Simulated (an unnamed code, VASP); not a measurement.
# Two plane-wave programs on WSeS

```
W S Se
1.0
     3.24672    0.00000    0.00000
    -1.62336    2.76956    0.00000
     0.00000    0.00000   31.03517
W S Se
1 1 1
Cartesian
  0.0000 1.8430 9.0564
  1.6234 0.9251 10.5905
  1.6234 0.9246 7.3531
```

Change from the starting cell: uniaxial_y strain -1.5%.

Alike in both runs: task single point; functional r2SCAN; k mesh 12 × 12 × 1; no spin polarisation.

|  | VASP | unnamed code |
| --- | --- | --- |
| version | VASP 6.6.1 | unnamed code |
| potentials or method | VASP PAW PBE potentials, release 64 (W_sv, S, Se) | plane waves, PAW |
| plane-wave cutoff (eV) | 520 | 500 |
| occupations | gaussian, width 0.01 eV | fixed |
| valence electrons in the cell | 26 | 36 |

|  | VASP | unnamed code | unnamed code less VASP |
| --- | --- | --- | --- |
| gap on the k mesh at the Fermi level (eV) | 1.90 | 1.90 | -0.001 |
| rms of the force components (eV/Å) | 0.020 | 0.000 | -0.0202 |

VASP's potentials were made for PBE, not for r2SCAN. Atom by atom the forces differ by 0.020 eV/Å (rms over components). VASP's potentials hold 26 valence electrons a cell and the unnamed code's 36, so a difference there can come from the potentials and not from the codes.

Neither program's run includes spin-orbit coupling.

Run times:

|  | VASP | unnamed code |
| --- | --- | --- |
| wall time | not given | 46 s |
| run on | 1 core | 4 threads |
| processor | Intel Xeon 8259CL | Intel Xeon at 2.5 GHz (Skylake/Cascade Lake) |
| launch command | `mpirun -np 1 vasp_std > vasp.out` | `dft run input.yaml --threads 4 --pin off --max-ram 5529MiB --backend cpu --events-out ev --progress --plain --runs-dir out` |

Each time is that of a single run on a host shared with other jobs, which can slow it. A run may also have computed things that aren't shown. The unnamed code was a development build.
